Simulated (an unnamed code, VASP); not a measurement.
## Co: VASP beside the unnamed code

File POSCAR:

```
Co
1.0
    2.4724009972      0.0000000000      0.0000000000
   -1.2362004986      2.1411620719      0.0000000000
    0.0000000000      0.0000000000      4.0163086812
Co
2
Direct
    0.3333333333      0.6666666667      0.2500000000
    0.6666666667      0.3333333333      0.7500000000
```

File INCAR.step1:

```
SYSTEM = Co
PREC = Accurate ; ENCUT = 520
ISMEAR = 0 ; SIGMA = 0.05
LREAL = .False. ; LASPH = .True.
NELM = 150 ; ISPIN = 2
MAGMOM = 2.08 2.08 ; LMAXMIX = 4
NBANDS = 20 ; GGA = PE
ALGO = Normal ; EDIFF = 1E-4
LWAVE = .True. ; LCHARG = .False.
```

File INCAR.step2:

```
SYSTEM = Co
PREC = Accurate ; ENCUT = 520
EDIFF = 1E-8 ; ISMEAR = 0
SIGMA = 0.05 ; LREAL = .False.
LASPH = .True. ; NELM = 150
ALGO = Normal ; ISIF = 2
LWAVE = .False. ; LCHARG = .False.
ISPIN = 2 ; MAGMOM = 2.08 2.08
LORBIT = 11 ; LMAXMIX = 4
METAGGA = R2SCAN ; LMIXTAU = .True.
LEFG = .True. ; NBANDS = 20
ISTART = 1
```

The input KPOINTS:

```
Automatic mesh
0
Gamma
  20 20 12
  0 0 0
```

Input for the unnamed code:

```yaml
crystal:
  lattice:
    - [2.4724009972, 0.0, 0.0]
    - [-1.2362004986, 2.1411620719, 0.0]
    - [0.0, 0.0, 4.0163086812]
  atoms:
    - { symbol: Co, position: [0.3333333333, 0.6666666667, 0.25], spin: 2.08 }
    - { symbol: Co, position: [0.6666666667, 0.3333333333, 0.75], spin: 2.08 }
basis:
  ecutwfc: 500
  ecutrho_ratio: 4
kpoints:
  mp_grid: { grid: [20, 20, 12] }
hamiltonian:
  xc: r2scan
scf:
  occupations: { method: gaussian, width: 0.05 }
output:
  forces: true
  stress: true
  eigenvalues: true
  populations: true
  efg: { contact_densities: true, quadrupole_moments_barn: { Co: 0.42 } }
magnetization:
  spin_polarized: true
checkpoint:
  read: start.run
  write: ck
  compress: false
  write_wavefunctions: false
  write_every: 100000
```

Alike in both runs: task electric field gradients; functional r2SCAN; k mesh 20 × 20 × 12; occupations gaussian, width 0.05 eV; collinear spin.

|  | VASP | unnamed code |
| --- | --- | --- |
| version | VASP 6.6.1 | unnamed code |
| potentials or method | VASP PAW PBE potentials, release 64 (Co) | scalar-relativistic, plane waves, PAW |
| plane-wave cutoff (eV) | 520 | 500 |
| valence electrons in the cell | 18 | 34 |

The unnamed code gave:

```
gap on the k mesh at the Fermi level (eV)                     : none
pressure (GPa)                                                : 0.0
traceless stress, the component that is largest in VASP (GPa) : -0.09
net moment per atom (μB)                                      : 1.76
size of the moment on the site where the two differ most (μB) : 1.89
size of Vzz on the site where it differs most (V/Å²)          : 1.6
```

Problem. Estimate VASP's values.

Solution. gap on the k mesh at the Fermi level (eV): none; pressure (GPa): 0.0; traceless stress, the component that is largest in VASP (GPa): -0.17; net moment per atom (μB): 1.75; size of the moment on the site where the two differ most (μB): 1.81; size of Vzz on the site where it differs most (V/Å²): 1.9.

VASP's potentials were made for PBE, not for r2SCAN. Site moments also hang on the region over which each program counts them. A gap of «none» marks a metal or a gap that the smearing closes. VASP's potentials hold 18 valence electrons a cell and the unnamed code's 34, so a difference there can come from the potentials and not from the codes. The unnamed code's warnings: stability check not made.

Run times:

|  | VASP | unnamed code |
| --- | --- | --- |
| wall time | not given | 19 s |
| run on | 1 core | 2 threads |
| processor | Intel Xeon 8259CL | Arm Neoverse V1 |
| launch command | `mpirun -np 1 vasp_std > vasp.out` | `dft run input.yaml --threads 2 --pin off --max-ram 5120MiB --backend cpu --events-out ev --progress --plain --runs-dir out` |

Each time is that of a single run on a host shared with other jobs, which can slow it. A run may also have computed things that aren't shown. The unnamed code was a development build.
